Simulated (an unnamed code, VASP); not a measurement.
ScAl7N8 in VASP and in the unnamed code

INCAR

```
PREC     = Accurate       # precision mode
ENCUT    = 520            # plane-wave cutoff, eV
EDIFF    = 1E-6           # SCF threshold, eV
ISMEAR   = 0              # smearing method
SIGMA    = 0.01           # smearing width, eV
LREAL    = Auto         
LASPH    = T              # aspherical terms in the spheres
NELM     = 100            # most SCF steps
ALGO     = Normal         # electronic algorithm
ISIF     = 2              # what is computed and relaxed
LWAVE    = F              # write WAVECAR
LCHARG   = F              # write CHGCAR
GGA      = PS             # functional
NBANDS   = 50             # bands
```

KPOINTS

```
Automatic mesh
0
Gamma
  8 8 8
```

File POSCAR:

```
ScAl7N8
1.0
    3.1653422355     -0.0036692232      5.0137448911
    3.1653422355      0.0036692232     -5.0137448911
   -3.1653422355      5.4897603854     -0.0040086529
Sc Al N
1 7 8
Direct
    0.1556638927      0.1793505002      0.3350143899
    0.1596125158      0.1781115659      0.8337991460
    0.6567885040      0.6747032356      0.3314917365
    0.6556875831      0.6741866332      0.8337991460
    0.0750942936      0.5922159908      0.1642550416
    0.5720390478      0.0891607450      0.1642550416
    0.0733689281      0.5964306729      0.6697996041
    0.5772628532      0.0904778738      0.6677407299
    0.3745444127      0.9603194935      0.3348639032
    0.8687769427      0.4639844844      0.3327614241
    0.3671803344      0.9687823584      0.8327533836
    0.8639710282      0.4655730522      0.8327533836
    0.2875865871      0.3907517318      0.1592300577
    0.2858566626      0.3951608064      0.6810174721
    0.7684783229      0.8716434677      0.1592300577
    0.7860880913      0.8811473882      0.6672354825
```

Input for the unnamed code:

```yaml
crystal:
  lattice:
    - [3.1653422355, -0.0036692232, 5.0137448911]
    - [3.1653422355, 0.0036692232, -5.0137448911]
    - [-3.1653422355, 5.4897603854, -0.0040086529]
  atoms:
    - { symbol: Sc, position: [0.1556638927, 0.1793505002, 0.3350143899] }
    - { symbol: Al, position: [0.1596125158, 0.1781115659, 0.833799146] }
    - { symbol: Al, position: [0.656788504, 0.6747032356, 0.3314917365] }
    - { symbol: Al, position: [0.6556875831, 0.6741866332, 0.833799146] }
    - { symbol: Al, position: [0.0750942936, 0.5922159908, 0.1642550416] }
    - { symbol: Al, position: [0.5720390478, 0.089160745, 0.1642550416] }
    - { symbol: Al, position: [0.0733689281, 0.5964306729, 0.6697996041] }
    - { symbol: Al, position: [0.5772628532, 0.0904778738, 0.6677407299] }
    - { symbol: "N", position: [0.3745444127, 0.9603194935, 0.3348639032] }
    - { symbol: "N", position: [0.8687769427, 0.4639844844, 0.3327614241] }
    - { symbol: "N", position: [0.3671803344, 0.9687823584, 0.8327533836] }
    - { symbol: "N", position: [0.8639710282, 0.4655730522, 0.8327533836] }
    - { symbol: "N", position: [0.2875865871, 0.3907517318, 0.1592300577] }
    - { symbol: "N", position: [0.2858566626, 0.3951608064, 0.6810174721] }
    - { symbol: "N", position: [0.7684783229, 0.8716434677, 0.1592300577] }
    - { symbol: "N", position: [0.7860880913, 0.8811473882, 0.6672354825] }
basis:
  ecutwfc: 420
  xc_grid: 2
kpoints:
  mp_grid: { grid: [8, 8, 8] }
hamiltonian:
  xc: pbesol
  pseudopotentials: { kind: paw, paw: { folder: soft_1 } }
scf:
  occupations: { method: fixed }
output:
  forces: true
  stress: true
  eigenvalues: true
  polarization: {}
```

Change from the starting cell: polar distortion scaled by 0.70.

Alike in both runs: task single point; functional PBEsol; k mesh 8 × 8 × 8; no spin polarisation.

|  | VASP | unnamed code |
| --- | --- | --- |
| version | VASP 6.6.1 | unnamed code |
| potentials or method | VASP PAW PBE potentials, release 64 (Sc_sv, Al, N) | scalar-relativistic, plane waves, PAW |
| plane-wave cutoff (eV) | 520 | 420 |
| occupations | gaussian, width 0.01 eV | fixed |
| valence electrons in the cell | 72 | 72 |

```tsv
	VASP	unnamed code	unnamed code less VASP
gap on the k mesh at the Fermi level (eV)	3.36	3.34	-0.017
least direct gap on the mesh (eV)	3.36	3.34	-0.017
pressure (GPa)	1.9	1.7	-0.20
traceless stress, the component that is largest in VASP (GPa)	-11.79	-11.61	+0.187
rms of the force components (eV/Å)	0.731	0.717	-0.0134
```

VASP's potentials were made for PBE, not for PBEsol, and the unnamed code warns of the same on its side. Atom by atom the forces differ by 0.020 eV/Å (rms over components).

Cost of the runs:

|  | VASP | unnamed code |
| --- | --- | --- |
| wall time | not given | 57 s |
| run on | 1 core | 8 threads |
| processor | virtual AMD Turin | Intel Xeon Platinum 8259CL (Skylake/Cascade Lake) |
| launch command | `mpirun -np 1 vasp_std > vasp.out` | `dft run input.yaml --threads 8 --pin off --max-ram 24576MiB --backend cpu --events-out ev --progress --plain --runs-dir out` |

Each run was timed once on a shared host, so it is rough. A time includes anything else that the run computed. The unnamed code was a development build. These times show the scale of the cost.
